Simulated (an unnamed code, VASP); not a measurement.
# WS2 in VASP and in the unnamed code

```xyz
12
Lattice="6.0922 0.0000 0.0000 -3.0461 5.2760 0.0000 0.0000 0.0000 23.8000" Properties=species:S:1:pos:R:3 pbc="T T T"
S     1.5230    0.8793    7.4996
S     0.0029    3.5139    7.5002
S     4.5703    0.8722    7.4996
S     3.0529    3.5145    7.4996
S     1.5201    0.8844   10.7024
S     0.0029    3.5140   10.7122
S     4.5670    0.8669   10.7025
S     3.0593    3.5145   10.7017
W    -0.0023    1.7563    9.1034
W    -1.5169    4.3971    9.1031
W     3.0487    1.7552    9.1018
W     1.5274    4.3886    9.1032
```

Alike in both runs: task single point; functional PBEsol; dispersion D4; k mesh 6 × 6 × 1; occupations gaussian, width 0.04 eV; no spin polarisation.

```csv
,VASP,unnamed code
version,VASP 6.6.1,unnamed code
potentials or method,"VASP PAW PBE potentials, release 64 (S, W_sv)","scalar-relativistic, plane waves, PAW"
plane-wave cutoff (eV),400,420
valence electrons in the cell,104,104
```

```tsv
	VASP	unnamed code	unnamed code less VASP
gap on the k mesh at the Fermi level (eV)	1.82	1.82	-0.001
least direct gap on the mesh (eV)	1.82	1.82	-0.001
rms of the force components (eV/Å)	0.036	0.034	-0.0019
```

VASP's potentials were made for PBE, not for PBEsol, and the unnamed code warns of the same on its side. The unnamed code's warnings: xc potential rough in thin density.

Neither program's run includes spin-orbit coupling.

Cost of the runs:

- unnamed code: 58 s of wall time on 4 threads of an Intel Xeon at 2.5 GHz (Skylake/Cascade Lake), started by `dft run input.yaml --threads 4 --pin off --max-ram 12288MiB --backend cpu --events-out ev --progress --plain --runs-dir out`.

Each time is that of a single run on a shared host, so it is rough. A run may also have computed things that aren't shown. The unnamed code was a development build.
